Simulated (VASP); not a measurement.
# GaP (Imm2) in VASP: relaxation of the atoms with PBEsol

Aim: the relaxation of the atoms of GaP with PBEsol.

All numbers are computed with VASP 6.6.1; they aren't measurements. Logs are shortened: lines on timing, memory, paths and dates and some standing lists are left out, and cuts for length are marked.

### Step 1. The cell of the first run

The structure is orthorhombic, space group Imm2 (No. 44). Conventional cell: a = 3.807 Å, b = 3.846 Å, c = 5.462 Å, α = 90.00°, β = 90.00°, γ = 90.00°. Ga (site symmetry mm2) has 4 P at 2.35 Å within 3.1 Å. P (site symmetry mm2) has 4 Ga at 2.35 Å within 3.1 Å.

### Step 2. Relaxation of the atoms, PBEsol (strained cell)

Contents of INCAR:

```
  PREC = Accurate
  ENCUT = 450
  EDIFF = 1E-7
  ISMEAR = 0
  SIGMA = 0.02
  LREAL = False
  LASPH = True
  NELM = 120
  ALGO = Normal
  ISIF = 2
  LWAVE = False
  LCHARG = False
  GGA = PS
  IBRION = 2
  NSW = 60
  EDIFFG = -0.002
  GGA_COMPAT = False
  NELMIN = 4
```

Contents of KPOINTS:

```
regular mesh
0
Gamma
  8 8 8
```

Contents of POSCAR:

```
GaP
1.0
   -0.0138831627      2.7059157701      2.7309993003
    2.7059157701     -0.0138831627      2.7309993003
    2.6920326074      2.6920326074      0.0000000000
Ga P
1 1
Direct
   -0.0007726324     -0.0007726324      0.0007726324
    0.2507726324      0.2507726324      0.2492273676
```

Potentials or basis: VASP PAW PBE potentials, release 64 (Ga_d, P).

Launch:

```bash
$ cat potpaw_PBE.64/Ga_d/POTCAR potpaw_PBE.64/P/POTCAR > POTCAR
$ mpirun -np 1 vasp_std > vasp.out
```

OUTCAR:

```text
PREC = Accurate
   ENCUT = 450
   EDIFF = 1E-7
   ISMEAR = 0
   LREAL = False
   LASPH = True
   NELM = 120
   ISIF = 2
   GGA = PS
   IBRION = 2
   NSW = 60
   EDIFFG = -0.002
   NELMIN = 4

 ion  position               nearest neighbor table
   1  0.999  0.999  0.001-   2 2.35   2 2.35   2 2.35   2 2.35
   2  0.251  0.251  0.249-   1 2.35   1 2.35   1 2.35   1 2.35

  LATTYP: Found a body centered orthorhombic cell.
 ALAT       =     3.8071090237
 B/A-ratio  =     1.0103142604
 C/A-ratio  =     1.4346840520

  Lattice vectors:

 A1 = (   0.0138831627,  -2.7059157701,  -2.7309993003)
 A2 = (  -0.0138831627,   2.7059157701,  -2.7309993003)
 A3 = (   2.7059157701,  -0.0138831627,   2.7309993003)

Analysis of symmetry for initial positions (statically):
=====================================================================
 Subroutine PRICEL returns:
 Original cell was already a primitive cell.

 Routine SETGRP: Setting up the symmetry group for a
 body centered orthorhombic supercell.

 Subroutine GETGRP returns: Found  4 space group operations
 (whereof  4 operations were pure point group operations)
 out of a pool of  8 trial point group operations.

The static configuration has the point symmetry C_2v.

Analysis of symmetry for dynamics (positions and initial velocities):
=====================================================================
 Subroutine PRICEL returns:
 Original cell was already a primitive cell.

 Routine SETGRP: Setting up the symmetry group for a
 body centered orthorhombic supercell.

 Subroutine GETGRP returns: Found  4 space group operations
 (whereof  4 operations were pure point group operations)
 out of a pool of  8 trial point group operations.

The dynamic configuration has the point symmetry C_2v.

 Subroutine INISYM returns: Found  4 space group operations
 (whereof  4 operations are pure point group operations),
 and found     1 'primitive' translations

----------------------------------------------------------------------------------------

                                     Primitive cell

  volume of cell :      39.9916

  direct lattice vectors                    reciprocal lattice vectors
    -0.013883163  2.705915770  2.730999300    -0.183837119  0.183837119  0.183083167
     2.705915770 -0.013883163  2.730999300     0.183837119 -0.183837119  0.183083167
     2.692032607  2.692032607  0.000000000     0.185733263  0.185733263 -0.183083167

  length of vectors
     3.844545497  3.844545497  3.807109024     0.317980532  0.317980532  0.320176726

  position of ions in fractional coordinates (direct lattice)
     0.999227368  0.999227368  0.000772632
     0.250772632  0.250772632  0.249227368

  ion indices of the primitive-cell ions
   primitive index   ion index
                 1           1
                 2           2

----------------------------------------------------------------------------------------

 KPOINTS: regular mesh

Automatic generation of k-mesh.
 Grid dimensions read from file:
 generate k-points for:    8    8    8

 Generating k-lattice:

  Cartesian coordinates                     Fractional coordinates (reciprocal lattice)
    -0.022979640  0.022979640  0.022885396     0.125000000  0.000000000  0.000000000
     0.022979640 -0.022979640  0.022885396     0.000000000  0.125000000  0.000000000
     0.023216658  0.023216658 -0.022885396     0.000000000  0.000000000  0.125000000

  Length of vectors
     0.039747566  0.039747566  0.040022091

  Shift w.r.t. Gamma in fractional coordinates (k-lattice)
     0.000000000  0.000000000  0.000000000

 Subroutine IBZKPT returns following result:
 ===========================================

 Found     95 irreducible k-points:

 Following reciprocal coordinates:
            Coordinates               Weight
  0.000000  0.000000  0.000000      1.000000
  0.125000  0.000000  0.000000      4.000000
  0.250000  0.000000  0.000000      4.000000
  0.375000  0.000000  0.000000      4.000000
  0.500000  0.000000  0.000000      2.000000
  0.125000  0.125000  0.000000      2.000000
[... 16 lines left out ...]
  0.125000  0.000000  0.125000      4.000000
  0.250000  0.000000  0.125000      8.000000
 [... further k-points ...]
   k-points           NKPTS =     95   k-points in BZ     NKDIM =     95   number of bands    NBANDS=     13
   number of dos      NEDOS =    301   number of ions     NIONS =      2
   total plane-waves  NPLWV =  21952
   dimension x,y,z NGX =    28 NGY =   28 NGZ =   28
   dimension x,y,z NGXF=    56 NGYF=   56 NGZF=   56
   ions per type =               1   1
   NGX,Y,Z   is equivalent  to a cutoff of  12.11, 12.11, 12.23 a.u.
   NGXF,Y,Z  is equivalent  to a cutoff of  24.22, 24.22, 24.45 a.u.
 SYSTEM =  unknown system
   PREC   = accura    normal or accurate (medium, high low for compatibility)
   ISTART =      0    job   : 0-new  1-cont  2-samecut
   ICHARG =      2    charge: 1-file 2-atom 10-const
   ISPIN  =      1    spin polarized calculation?
   LNONCOLLINEAR =      F non collinear calculations
   LSORBIT =      F    spin-orbit coupling
   LASPH  =      T    aspherical Exc in radial PAW
   ENCUT  =  450.0 eV  33.07 Ry    5.75 a.u.   6.65  6.65  6.59*2*pi/ulx,y,z
   NELM   =    120;   NELMIN=  4; NELMDL= -5     # of ELM steps
   EDIFF  = 0.1E-06   stopping-criterion for ELM
   LREAL  =      F    real-space projection
   EDIFFG = -.2E-02   stopping-criterion for IOM
   NSW    =     60    number of steps for IOM
   IBRION =      2    ionic relax: 0-MD 1-quasi-New 2-CG
   NFREE  =      1    steps in history (QN), initial steepest desc. (CG)
   ISIF   =      2    stress and relaxation
   ISYM   =      2    0-nonsym 1-usesym 2-fastsym
   POTIM  = 0.5000    time-step for ionic-motion
   TEBEG  =    0.0;   TEEND  =   0.0 temperature during run
   PSTRESS=    0.0 pullay stress
   NELECT =      18.0000    total number of electrons
   NUPDOWN=      -1.0000    fix difference up-down
   EMIN   =  10.00;   EMAX   =-10.00  energy-range for DOS
   EFERMI =   0.00;   METHOD = LEGACY
   ISMEAR =     0;   SIGMA  =   0.02  broadening in eV -4-tet -1-fermi 0-gaus
   EFERMI_NEDOS =   21; number of points for ismear=-14 and -15
   IALGO  =     38    algorithm
   IMIX   =      4    mixing-type and parameters
     AMIX     =   0.40;   BMIX     =  1.00
     AMIX_MAG =   1.60;   BMIX_MAG =  1.00
  volume/ion in A,a.u.               =      20.00       134.94
  Fermi-wavevector in a.u.,A,eV,Ry     =   1.254612  2.370873 21.416267  1.574051
  Thomas-Fermi vector in A             =   2.388409
   LORBIT       =      0    0 simple, 1 ext, 2 COOP (PROOUT), +10 PAW based schemes
   GGA     = PS    functional components
   LHFCALC =     F    Hartree Fock is set to
   AEXX    =    0.0000 exact exchange contribution
   IVDW    =     0    specifies the selected vdW correction
   LEPSILON=     F    determine dielectric tensor
   LRPA    =     F    only Hartree local field effects (RPA)
 conjugate gradient relaxation of ions
 non-spin polarized calculation
 Gauss-broadening in eV      SIGMA  =   0.02
  energy-cutoff  :      450.00
  volume of cell :       39.99
 maximum number of plane-waves:       889
   NGX = 13   NGY = 13   NGZ = 13

--------------------------------------- Ionic step        1  -------------------------------------------

 number of electron      18.0000010 magnetization

 Free energy of the ion-electron system (eV)
  ---------------------------------------------------
  ext. energy  EPLUGINS =         0.00000000
  ---------------------------------------------------
  free energy    TOTEN  =        -9.91881298 eV

  energy without entropy =       -9.91881298  energy(sigma->0) =       -9.91881298

------------------------ aborting loop because EDIFF is reached ----------------------------------------

  FORCE on cell =-STRESS in cart. coord.  units (eV):
  Direction    XX          YY          ZZ          XY          YZ          ZX
  --------------------------------------------------------------------------------------
  -------------------------------------------------------------------------------------
  Total        0.1418306      0.1418306     -0.0356269      0.1721757      0.0000000      0.0000000
  in kB        5.6821369      5.6821369     -1.4273163      6.8978514      0.0000000      0.0000000
  external PRESSURE =       3.3123191 kB  Pullay stress =       0.0000000 kB

 VOLUME and BASIS-vectors are now :
 -----------------------------------------------------------------------------
  energy-cutoff  :      450.00
  volume of cell :       39.99
      direct lattice vectors                 reciprocal lattice vectors
    -0.013883163  2.705915770  2.730999300    -0.183837119  0.183837119  0.183083167
     2.705915770 -0.013883163  2.730999300     0.183837119 -0.183837119  0.183083167
     2.692032607  2.692032607  0.000000000     0.185733263  0.185733263 -0.183083167

 POSITION                                       TOTAL-FORCE (eV/Angst)
 -----------------------------------------------------------------------------------
      2.69203      2.69203      5.45778         0.000000      0.000000      0.005435
      1.34602      1.34602      1.36972         0.000000      0.000000     -0.005435
 -----------------------------------------------------------------------------------
    total drift:                               -0.000000     -0.000000      0.000228

  FREE ENERGIE OF THE ION-ELECTRON SYSTEM (eV)
  ---------------------------------------------------
  free  energy   TOTEN  =        -9.9188129844 eV

  energy  without entropy=       -9.9188129844  energy(sigma->0) =       -9.91881298

--------------------------------------- Ionic step        2  -------------------------------------------

 number of electron      18.0000010 magnetization

 Free energy of the ion-electron system (eV)
  ---------------------------------------------------
  ext. energy  EPLUGINS =         0.00000000
  ---------------------------------------------------
  free energy    TOTEN  =        -9.91881445 eV

  energy without entropy =       -9.91881445  energy(sigma->0) =       -9.91881445

 E-fermi :   4.8341     XC(G=0): -10.0765

 val. band max:        4.7541784911   @ k =   0.0000   0.0000   0.0000
 cond. band min:       6.1636192507   @ k =   0.5000   0.0000   0.5000
 fundamental gap:      1.4094407595
 Fermi energy:         4.8340517334

 k-point     1 :       0.0000    0.0000    0.0000
  band No.  band energies     occupation
      1      -9.8713      2.00000
      2      -9.8686      2.00000
      3      -9.8683      2.00000
      4      -9.7655      2.00000
      5      -9.7644      2.00000
      6      -7.9228      2.00000
      7       4.6572      2.00000
      8       4.6698      2.00000
      9       4.7542      2.00000
     10       6.5388      0.00000
     11       8.4502      0.00000
     12       8.5358      0.00000
     13       8.5732      0.00000

 k-point     2 :       0.1250    0.0000    0.0000
  band No.  band energies     occupation
      1      -9.8839      2.00000
      2      -9.8653      2.00000
      3      -9.8639      2.00000
      4      -9.7656      2.00000
      5      -9.7645      2.00000
      6      -7.7175      2.00000
      7       3.0041      2.00000
      8       4.4243      2.00000
      9       4.5216      2.00000
     10       7.1719      0.00000
     11       8.8636      0.00000
     12       8.9281      0.00000
     13       9.0750      0.00000
[... 321 lines left out ...]
 k-point    23 :       0.1250    0.0000    0.1250
  band No.  band energies     occupation
      1      -9.8927      2.00000
      2      -9.8614      2.00000
      3      -9.8590      2.00000
      4      -9.7698      2.00000
      5      -9.7612      2.00000
      6      -7.6455      2.00000
      7       3.1481      2.00000
      8       3.9903      2.00000
      9       4.0313      2.00000
     10       7.6375      0.00000
     11       8.1416      0.00000
     12       9.4563      0.00000
     13       9.5330      0.00000

 k-point    24 :       0.2500    0.0000    0.1250
  band No.  band energies     occupation
      1      -9.9175      2.00000
      2      -9.8516      2.00000
      3      -9.8489      2.00000
      4      -9.7731      2.00000
      5      -9.7581      2.00000
      6      -7.1878      2.00000
      7       1.3540      2.00000
      8       3.4958      2.00000
      9       3.5888      2.00000
     10       7.5888      0.00000
     11       8.6234      0.00000
     12      10.2314      0.00000
     13      10.3379      0.00000

 [... further k-points ...]

------------------------ aborting loop because EDIFF is reached ----------------------------------------

  FORCE on cell =-STRESS in cart. coord.  units (eV):
  Direction    XX          YY          ZZ          XY          YZ          ZX
  --------------------------------------------------------------------------------------
  -------------------------------------------------------------------------------------
  Total        0.1418372      0.1418372     -0.0355586      0.1761978      0.0000000      0.0000000
  in kB        5.6824040      5.6824040     -1.4245777      7.0589874      0.0000000      0.0000000
  external PRESSURE =       3.3134101 kB  Pullay stress =       0.0000000 kB

 VOLUME and BASIS-vectors are now :
 -----------------------------------------------------------------------------
  energy-cutoff  :      450.00
  volume of cell :       39.99
      direct lattice vectors                 reciprocal lattice vectors
    -0.013883163  2.705915770  2.730999300    -0.183837119  0.183837119  0.183083167
     2.705915770 -0.013883163  2.730999300     0.183837119 -0.183837119  0.183083167
     2.692032607  2.692032607  0.000000000     0.185733263  0.185733263 -0.183083167

 POSITION                                       TOTAL-FORCE (eV/Angst)
 -----------------------------------------------------------------------------------
      2.69203      2.69203      5.45804        -0.000000     -0.000000      0.000140
      1.34602      1.34602      1.36946         0.000000      0.000000     -0.000140
 -----------------------------------------------------------------------------------
    total drift:                                0.000000      0.000000      0.000144

  FREE ENERGIE OF THE ION-ELECTRON SYSTEM (eV)
  ---------------------------------------------------
  free  energy   TOTEN  =        -9.9188144500 eV

  energy  without entropy=       -9.9188144500  energy(sigma->0) =       -9.91881445

 reached required accuracy - stopping structural energy minimisation
```

It took 42 s on 1 thread of Intel Xeon Platinum 8259CL at 2.50GHz (Skylake/Cascade Lake), shared host; peak memory 0.18 GiB.

What came out:

```
Free energy               : -9.9188 eV
Energy gained by relaxing : 0.0 meV/atom
Ionic steps               : 2
Pressure after relaxing   : 0.3 GPa
Band gap on the k mesh    : 1.41 eV (least direct gap 1.78 eV)
```

Final structure:
```
Ga P
1.0
    -0.01388    2.70592    2.73100
     2.70592   -0.01388    2.73100
     2.69203    2.69203    0.00000
Ga P
1 1
Direct
  0.99928 0.99928 0.00072
  0.25072 0.25072 0.24928
```

Caveat: the cell differs from its parent crystal (strained cell); the PAW data sets were made with another functional, which shifts forces and pressure a little. A k mesh can miss the band edges.
